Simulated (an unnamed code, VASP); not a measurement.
## Sc: VASP beside the unnamed code

The input INCAR:

```
SYSTEM = Sc
ALGO = Normal ; EDIFF = 1E-6
ENCUT = 520 ; GGA = PS
ISIF = 2 ; ISMEAR = 0
LASPH = .TRUE. ; LCHARG = .TRUE.
LELF = .TRUE. ; LREAL = .FALSE.
LVHAR = .TRUE. ; LWAVE = .FALSE.
NBANDS = 12 ; NELM = 80
PREC = Accurate ; SIGMA = 0.15
```

The input KPOINTS:

```
k-points
0
G
  18 18 18
  0 0 0
```

POSCAR

```
Sc
1.0
    0.0000000000      2.2705000000      2.2023850000
    2.2705000000      0.0000000000      2.2023850000
    2.2705000000      2.2705000000      0.0000000000
Sc
1
Direct
    0.0000000000      0.0000000000      0.0000000000
```

Input for the unnamed code:

```yaml
crystal:
  lattice:
    - [0.0, 2.2705, 2.202385]
    - [2.2705, 0.0, 2.202385]
    - [2.2705, 2.2705, 0.0]
  atoms:
    - { symbol: Sc, position: [0.0, 0.0, 0.0] }
basis:
  ecutwfc: 420
kpoints:
  mp_grid: { grid: [18, 18, 18] }
hamiltonian:
  xc: pbesol
scf:
  occupations: { method: gaussian, width: 0.15 }
output:
  forces: true
  stress: true
  eigenvalues: true
```

Change from the starting cell: strain +0.000 along x and y, -0.030 along z, atoms carried along.

Alike in both runs: task single point; functional PBEsol; k mesh 18 × 18 × 18; occupations gaussian, width 0.15 eV; no spin polarisation.

```csv
,VASP,unnamed code
version,VASP 6.6.1,unnamed code
potentials or method,"VASP PAW PBE potentials, release 64 (Sc_sv)","scalar-relativistic, plane waves, PAW"
plane-wave cutoff (eV),520,420
valence electrons in the cell,11,11
```

The unnamed code gave:

| Quantity | Value |
| --- | --- |
| gap on the k mesh at the Fermi level (eV) | none |
| pressure (GPa) | 2.2 |
| traceless stress, the component that is largest in VASP (GPa) | 0.58 |

Problem. What did VASP give for the same quantities?

Solution. gap on the k mesh at the Fermi level (eV): none; pressure (GPa): 2.2; traceless stress, the component that is largest in VASP (GPa): 0.59.

VASP's potentials were made for PBE, not for PBEsol. A gap of «none» marks a metal or a gap that the smearing closes.

How long it took:

|  | VASP | unnamed code |
| --- | --- | --- |
| wall time | not given | 5.1 s |
| run on | 1 core | 1 thread |
| processor | Intel Xeon 8259CL | Arm Neoverse V1 |
| launch command | `mpirun -np 1 vasp_std > vasp.out` | `dft run input.yaml --threads 1 --pin off --max-ram 2560MiB --backend cpu --events-out ev --progress --plain --runs-dir out` |

Each time is that of a single run on a host shared with other jobs, which can slow it. A time includes anything else that the run computed. The unnamed code was a development build. These times show the scale of the cost.
